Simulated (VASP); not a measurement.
# Lu2Hg (R-3m) in VASP: a series of runs

Lu2Hg is run at these levels: r2SCAN; tasks: single point.

Everything below comes from runs of VASP 6.6.1. Logs are shortened: lines on timing, memory, paths and dates and some standing lists are left out, and cuts for length are marked.

## Step 1: The cell of the first run

It takes space group R-3m (No. 166, trigonal). Conventional cell: a = 3.825 Å, b = 3.825 Å, c = 17.328 Å, α = 90.00°, β = 90.00°, γ = 120.00°. Within 3.5 Å of Hg (site symmetry -3m) lie 6 Lu at 2.64 Å. Lu (site symmetry 3m) has 3 Hg at 2.64 Å and 12 Lu at 3.64 to 3.82 Å within 3.9 Å.

## Step 2: Single point, r2SCAN

File POSCAR:

```
Lu2Hg
1.0
    1.1828840000     -3.6373070000      0.0000000000
    0.0000000000      2.0109940000     -3.2534810000
    6.1837020000      0.0000000000      0.0000000000
Hg Lu
1 2
Direct
    0.0000000000      0.0000000000      0.0000000000
    0.5000000000      0.7500000000      0.7500000000
    0.5000000000      0.2500000000      0.2500000000
```

File INCAR.step1:

```
PREC = Accurate
ENCUT = 660
ISMEAR = -1
SIGMA = 0.1
LREAL = False
LASPH = True
NELM = 120
NBANDS = 38
GGA = PE
ALGO = Normal
EDIFF = 1E-5
LWAVE = True
LCHARG = False
GGA_COMPAT = False
```

File INCAR.step2:

```
PREC = Accurate
ENCUT = 660
EDIFF = 1E-6
ISMEAR = -1
SIGMA = 0.1
LREAL = False
LASPH = True
NELM = 120
ALGO = Normal
ISIF = 2
LWAVE = False
LCHARG = True
METAGGA = R2SCAN
LMIXTAU = True
LELF = True
LVHAR = True
NBANDS = 38
ISTART = 1
GGA_COMPAT = False
```

File KPOINTS:

```
Automatic mesh
0
Gamma
  6 6 6
```

Potentials or basis: VASP PAW PBE potentials, release 64 (Hg, Lu).

The run is started by

```bash
> cat potpaw_PBE.64/Hg/POTCAR potpaw_PBE.64/Lu/POTCAR > POTCAR
> cp INCAR.step1 INCAR
> mpirun -np 1 vasp_std > vasp.out
> cp INCAR.step2 INCAR
> mpirun -np 1 vasp_std > vasp.out
```

OUTCAR:

```text
PREC = Accurate
   ENCUT = 660
   EDIFF = 1E-6
   ISMEAR = -1
   LREAL = False
   LASPH = True
   NELM = 120
   ISIF = 2
   METAGGA = R2SCAN
   ISTART = 1

 ion  position               nearest neighbor table
   1  0.000  0.000  0.000-   3 2.64   2 2.64   2 2.64   3 2.64   2 2.64   3 2.64
   2  0.500  0.750  0.750-   1 2.64   1 2.64   1 2.64   3 3.64   3 3.64   3 3.64   3 3.64   3 3.64
                             3 3.64
   3  0.500  0.250  0.250-   1 2.64   1 2.64   1 2.64   2 3.64   2 3.64   2 3.64   2 3.64   2 3.64
                             2 3.64

  LATTYP: Found a trigonal (rhomboedric) cell.
 ALAT       =     6.1837054636
 COS(alpha) =     0.8087089577

  Lattice vectors:

 A1 = (   5.0008180000,   1.6263130000,   3.2534810000)
 A2 = (   6.1837020000,   0.0000000000,   0.0000000000)
 A3 = (   5.0008180000,   3.6373070000,   0.0000000000)

Analysis of symmetry for initial positions (statically):
=====================================================================
 Subroutine PRICEL returns:
 Original cell was already a primitive cell.

 Routine SETGRP: Setting up the symmetry group for a
 trigonal (rhombohedral) supercell.

 Subroutine GETGRP returns: Found 12 space group operations
 (whereof 12 operations were pure point group operations)
 out of a pool of 12 trial point group operations.

The static configuration has the point symmetry D_3d.

Analysis of symmetry for dynamics (positions and initial velocities):
=====================================================================
 Subroutine PRICEL returns:
 Original cell was already a primitive cell.

 Routine SETGRP: Setting up the symmetry group for a
 trigonal (rhombohedral) supercell.

 Subroutine GETGRP returns: Found 12 space group operations
 (whereof 12 operations were pure point group operations)
 out of a pool of 12 trial point group operations.

The dynamic configuration has the point symmetry D_3d.

 Subroutine INISYM returns: Found 12 space group operations
 (whereof 12 operations are pure point group operations),
 and found     1 'primitive' translations

----------------------------------------------------------------------------------------

                                     Primitive cell

  volume of cell :      73.1774

  direct lattice vectors                    reciprocal lattice vectors
[... 84 lines left out ...]
   LNONCOLLINEAR =      F non collinear calculations
   LSORBIT =      F    spin-orbit coupling
   LASPH  =      T    aspherical Exc in radial PAW
   ENCUT  =  660.0 eV  48.51 Ry    6.96 a.u.   8.01  8.01 12.95*2*pi/ulx,y,z
   NELM   =    120;   NELMIN=  2; NELMDL=  0     # of ELM steps
   EDIFF  = 0.1E-05   stopping-criterion for ELM
   LREAL  =      F    real-space projection
   EDIFFG = 0.1E-04   stopping-criterion for IOM
   NSW    =      0    number of steps for IOM
   IBRION =     -1    ionic relax: 0-MD 1-quasi-New 2-CG
   NFREE  =      0    steps in history (QN), initial steepest desc. (CG)
   ISIF   =      2    stress and relaxation
   ISYM   =      2    0-nonsym 1-usesym 2-fastsym
   POTIM  = 0.5000    time-step for ionic-motion
   TEBEG  =    0.0;   TEEND  =   0.0 temperature during run
   PSTRESS=    0.0 pullay stress
   NELECT =      62.0000    total number of electrons
   NUPDOWN=      -1.0000    fix difference up-down
   EMIN   =  10.00;   EMAX   =-10.00  energy-range for DOS
   EFERMI =   0.00;   METHOD = LEGACY
   ISMEAR =    -1;   SIGMA  =   0.10  broadening in eV -4-tet -1-fermi 0-gaus
   EFERMI_NEDOS =   21; number of points for ismear=-14 and -15
   IALGO  =     38    algorithm
   IMIX   =      4    mixing-type and parameters
     AMIX     =   0.40;   BMIX     =  1.00
     AMIX_MAG =   1.60;   BMIX_MAG =  1.00
  volume/ion in A,a.u.               =      24.39       164.61
  Fermi-wavevector in a.u.,A,eV,Ry     =   1.549101  2.927377 32.650100  2.399715
  Thomas-Fermi vector in A             =   2.653956
   LORBIT       =      0    0 simple, 1 ext, 2 COOP (PROOUT), +10 PAW based schemes
   METAGGA = R2SCAN    functional components
   LHFCALC =     F    Hartree Fock is set to
   AEXX    =    0.0000 exact exchange contribution
   IVDW    =     0    specifies the selected vdW correction
   LEPSILON=     F    determine dielectric tensor
   LRPA    =     F    only Hartree local field effects (RPA)
 non-spin polarized calculation
  energy-cutoff  :      660.00
  volume of cell :       73.18
 maximum number of plane-waves:      2834
   NGX = 17   NGY = 17   NGZ = 25

 number of electron      61.9999993 magnetization

 Free energy of the ion-electron system (eV)
  ---------------------------------------------------
  ext. energy  EPLUGINS =         0.00000000
  ---------------------------------------------------
  free energy    TOTEN  =      -123.87894668 eV

  energy without entropy =     -123.78024467  energy(sigma->0) =     -123.82959567

 E-fermi :   3.2865     XC(G=0): -12.1084

 val. band max:        3.2531436786   @ k =   0.1667   0.3333   0.0000
 cond. band min:       3.3562818908   @ k =  -0.1667   0.1667   0.1667
 fundamental gap:      0.1031382122
 Fermi energy:         3.2864643011

 k-point     1 :       0.0000    0.0000    0.0000
  band No.  band energies     occupation
      1     -54.8687      2.00000
      2     -54.8507      2.00000
      3     -25.1509      2.00000
      4     -24.9324      2.00000
      5     -24.9323      2.00000
      6     -24.8405      2.00000
[... 973 lines left out ...]
     37       7.9265      0.00000
     38       8.2621      0.00000

 [... further k-points ...]

------------------------ aborting loop because EDIFF is reached ----------------------------------------

  FORCE on cell =-STRESS in cart. coord.  units (eV):
  Direction    XX          YY          ZZ          XY          YZ          ZX
  --------------------------------------------------------------------------------------
  -------------------------------------------------------------------------------------
  Total       11.5686872     12.1048612     12.1440742     -0.1949870     -0.0391885     -0.1205229
  in kB      253.2899006    265.0291304    265.8876774     -4.2691309     -0.8580093     -2.6387802
  external PRESSURE =     261.4022362 kB  Pullay stress =       0.0000000 kB

 VOLUME and BASIS-vectors are now :
 -----------------------------------------------------------------------------
  energy-cutoff  :      660.00
  volume of cell :       73.18
      direct lattice vectors                 reciprocal lattice vectors
     1.182884000 -3.637307000  0.000000000     0.000000000 -0.274928677 -0.169934885
     0.000000000  2.010994000 -3.253481000     0.000000000  0.000000000 -0.307363098
     6.183702000  0.000000000  0.000000000     0.161715425  0.052591269  0.032506944

 POSITION                                       TOTAL-FORCE (eV/Angst)
 -----------------------------------------------------------------------------------
      0.00000      0.00000      0.00000        -0.000000      0.000000     -0.000000
      5.22922     -0.31041     -2.44011        -3.854652     -1.253568     -0.774839
      2.13737     -1.31590     -0.81337         3.854652      1.253568      0.774839
 -----------------------------------------------------------------------------------
    total drift:                               -0.000000     -0.000000     -0.000000

  FREE ENERGIE OF THE ION-ELECTRON SYSTEM (eV)
  ---------------------------------------------------
  free  energy   TOTEN  =      -123.8789466782 eV

  energy  without entropy=     -123.7802446695  energy(sigma->0) =     -123.82959567
```

Wall time 14 min (1 thread of Intel Xeon 8259CL, shared host); peak memory 0.33 GiB.

Results:

| Item | Value |
| --- | --- |
| Free energy | -123.8789 eV |
| Pressure | 26.1 GPa |
| Largest force | 4.127 eV/Å |
| Band gap on the k mesh | zero (bands 31 and 32 overlap by 1.31 eV) |

Forces in eV/Å, atoms in the order of the input:
```
Hg   0.000  0.000  0.000
Lu  -3.855 -1.254 -0.775
Lu   3.855  1.254  0.775
```

Stress tensor (GPa, compression positive):
```
25.33 -0.43 -0.26
-0.43 26.50 -0.09
-0.26 -0.09 26.59
```

Levels at points of the mesh, in eV from the Fermi level:
```csv
k point,band 27,band 28,band 29,band 30,band 31,band 32,band 33,band 34,band 35,band 36
"(0.00, 0.00, 0.00)",-5.27,-5.27,-3.41,-1.17,0.39,0.39,2.53,2.53,3.30,5.06
"(0.50, 0.00, 0.00)",-5.26,-5.20,-3.89,-0.71,-0.69,0.24,0.63,1.85,4.36,4.91
"(0.00, 0.50, 0.00)",-5.26,-5.18,-3.36,-0.86,-0.42,-0.06,0.70,1.55,3.11,4.26
"(0.00, 0.00, 0.50)",-5.29,-5.29,-4.93,0.59,0.85,0.85,1.85,3.05,3.05,3.37
```

Caveat: the cell stands under pressure; the PAW data sets were made with another functional, which shifts forces and pressure a little; spin-orbit coupling is left out, which moves the levels of the heavy elements.

## Step 3: Single point, r2SCAN

POSCAR is that of step 2.

File INCAR.step1:

```
SYSTEM = Lu2Hg
  PREC = Accurate
  ENCUT = 660
  ISMEAR = -1
  SIGMA = 0.1
  LREAL = .False.
  LASPH = .True.
  NELM = 120
  NBANDS = 38
  GGA = PE
  ALGO = Normal
  EDIFF = 1E-5
  LWAVE = .True.
  LCHARG = .False.
  GGA_COMPAT = .False.
```

File INCAR.step2:

```
SYSTEM = Lu2Hg
  PREC = Accurate
  ENCUT = 660
  EDIFF = 1E-6
  ISMEAR = -1
  SIGMA = 0.1
  LREAL = .False.
  LASPH = .True.
  NELM = 120
  ALGO = Normal
  ISIF = 2
  LWAVE = .False.
  LCHARG = .False.
  METAGGA = R2SCAN
  LMIXTAU = .True.
  NBANDS = 38
  ISTART = 1
  GGA_COMPAT = .False.
```

File KPOINTS:

```
regular mesh
0
Gamma
  6 6 6
  0 0 0
```

Potentials or basis: VASP PAW PBE potentials, release 64 (Hg, Lu).

The run is started by

```bash
> cat potpaw_PBE.64/Hg/POTCAR potpaw_PBE.64/Lu/POTCAR > POTCAR
> cp INCAR.step1 INCAR
> mpirun -np 1 vasp_std > vasp.out
> cp INCAR.step2 INCAR
> mpirun -np 1 vasp_std > vasp.out
```

Run time: 13 min. Hardware: 1 thread of Intel Xeon 8259CL, shared host; peak memory 0.33 GiB.

It converged, with:

- Free energy: -123.8789 eV
- Pressure: 26.1 GPa
- Largest force: 4.127 eV/Å
- Band gap on the k mesh: zero (bands 31 and 32 overlap by 1.31 eV)

Forces on the atoms (eV/Å):
```
Hg   0.000  0.000  0.000
Lu  -3.855 -1.254 -0.775
Lu   3.855  1.254  0.775
```

Stress tensor (GPa, compression positive):
```
25.33 -0.43 -0.26
-0.43 26.50 -0.09
-0.26 -0.09 26.59
```

Levels at points of the mesh, in eV from the Fermi level:
| k point | band 27 | band 28 | band 29 | band 30 | band 31 | band 32 | band 33 | band 34 | band 35 | band 36 |
| --- | --- | --- | --- | --- | --- | --- | --- | --- | --- | --- |
| (0.00, 0.00, 0.00) | -5.27 | -5.27 | -3.41 | -1.17 | 0.39 | 0.39 | 2.53 | 2.53 | 3.30 | 5.06 |
| (0.50, 0.00, 0.00) | -5.26 | -5.20 | -3.89 | -0.71 | -0.69 | 0.24 | 0.63 | 1.85 | 4.36 | 4.91 |
| (0.00, 0.50, 0.00) | -5.26 | -5.18 | -3.36 | -0.86 | -0.42 | -0.06 | 0.70 | 1.55 | 3.11 | 4.26 |
| (0.00, 0.00, 0.50) | -5.29 | -5.29 | -4.93 | 0.59 | 0.85 | 0.85 | 1.85 | 3.05 | 3.05 | 3.37 |

Caveat: the cell stands under pressure; the PAW data sets were made with another functional, which shifts forces and pressure a little; spin-orbit coupling is left out, which moves the levels of the heavy elements.

The gap in the log of VASP goes by the Fermi energy; the results here count the filled bands.